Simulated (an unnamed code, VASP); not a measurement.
**TePt: VASP beside the unnamed code**

```
CELL_PARAMETERS angstrom
1.99469 1.15163 6.70515
-1.99469 1.15163 6.70515
0.00000 -2.30327 6.70515
ATOMIC_POSITIONS crystal
Pt 0.12967 0.12967 0.12967
Pt 0.87033 0.87033 0.87033
Te 0.40200 0.40200 0.40200
Te 0.59800 0.59800 0.59800
```

Change from the starting cell: volume scaled by 1.02.

Alike in both runs: task single point; functional PBEsol; k mesh 8 × 8 × 8; occupations fermi-dirac, width 0.05 eV; no spin polarisation.

|  | VASP | unnamed code |
| --- | --- | --- |
| version | VASP 6.6.1 | unnamed code |
| potentials or method | VASP PAW PBE potentials, release 64 (Pt, Te), cutoff 520 eV | all-electron LAPW, scalar-relativistic |

The unnamed code gave:

```
gap on the k mesh at the Fermi level (eV)                     : none
pressure (GPa)                                                : -2.8
traceless stress, the component that is largest in VASP (GPa) : 0.23
rms of the force components (eV/Å)                            : 0.096
```

Question: Which values does VASP return?

Answer: gap on the k mesh at the Fermi level (eV): none; pressure (GPa): -2.9; traceless stress, the component that is largest in VASP (GPa): 0.26; rms of the force components (eV/Å): 0.097.

VASP's potentials were made for PBE, not for PBEsol. Atom by atom the forces differ by 0.003 eV/Å (rms over components). A gap of «none» marks a metal or a gap that the smearing closes. The unnamed code ran all-electron here, and VASP with PAW potentials.

Spin-orbit coupling is off throughout.

How long it took:

- unnamed code: 51 s of wall time on 2 threads of an Intel Xeon Platinum 8375C (Ice Lake), started by `dft run input.yaml --threads 2 --pin off --max-ram 8192MiB --backend cpu --events-out ev --progress --plain --runs-dir out`.

Each run was timed once on a shared host, so it is rough. A time includes anything else that the run computed. The unnamed code was a development build.
